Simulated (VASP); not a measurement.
Crystal: CoSi.

```
Co Si
1.0
     4.43085    0.00000    0.00000
     0.00000    4.43085    0.00000
     0.00000    0.00000    4.43085
Co Si
4 4
Direct
  0.14502 0.14502 0.14502
  0.35498 0.85498 0.64502
  0.64502 0.35498 0.85498
  0.85498 0.64502 0.35498
  0.84316 0.84316 0.84316
  0.65684 0.15684 0.34316
  0.34316 0.65684 0.15684
  0.15684 0.34316 0.65684
```

- Program: VASP 6.6.1
- Task: relaxation of cell and atoms
- Functional: PBEsol
- Potentials or basis: VASP PAW PBE potentials, release 64 (Co, Si)
- Cutoff: 600 eV
- k mesh: 8 × 8 × 8
- Occupations: gaussian, width 0.1 eV
- Spin: no spin polarisation

At the start: pressure -6.9 GPa; volume 10.87 Å³/atom.

**Question.** Where does the relaxation end?

**Answer.** Over 9 steps the energy falls by 7.1 meV/atom and the volume is 10.55 Å³/atom (-3.0 %); space group P2_13 (No. 198, to 0.1 Å) before and after.

The path:
| step | energy change (eV) | largest force (eV/Å) | pressure (GPa) | volume (Å³) |
| --- | --- | --- | --- | --- |
| 1 | 0.0000 | 0.0247 | -6.86 | 86.99 |
| 2 | 0.0433 | 0.1522 | 10.33 | 81.26 |
| 3 | -0.0560 | 0.0500 | -0.08 | 84.47 |
| 4 | -0.0560 | 0.0514 | 0.08 | 84.42 |
| 5 | -0.0564 | 0.0334 | 0.10 | 84.40 |
| 6 | -0.0567 | 0.0071 | 0.12 | 84.37 |
| 7 | -0.0567 | 0.0033 | -0.19 | 84.48 |
| 8 | -0.0567 | 0.0059 | -0.02 | 84.40 |
| 9 | -0.0567 | 0.0012 | -0.03 | 84.40 |

Final structure:
```
CELL_PARAMETERS angstrom
4.38642 0.00000 0.00000
0.00000 4.38642 0.00000
0.00000 0.00000 4.38642
ATOMIC_POSITIONS crystal
Co 0.14575 0.14575 0.14575
Co 0.35425 0.85425 0.64575
Co 0.64575 0.35425 0.85425
Co 0.85425 0.64575 0.35425
Si 0.84333 0.84333 0.84333
Si 0.65667 0.15667 0.34333
Si 0.34333 0.65667 0.15667
Si 0.15667 0.34333 0.65667
```

Caveat: the PAW data sets were made with another functional, which shifts forces and pressure a little; the run has no spin polarisation.

Time and hardware: the PBEsol cell relaxation behind this (8 atoms in its input) took 7 min on one MPI rank of AMD EPYC 9R45 (Zen 5). The command was `mpirun -np 1 vasp_std > vasp.out`. The host was shared with other jobs.
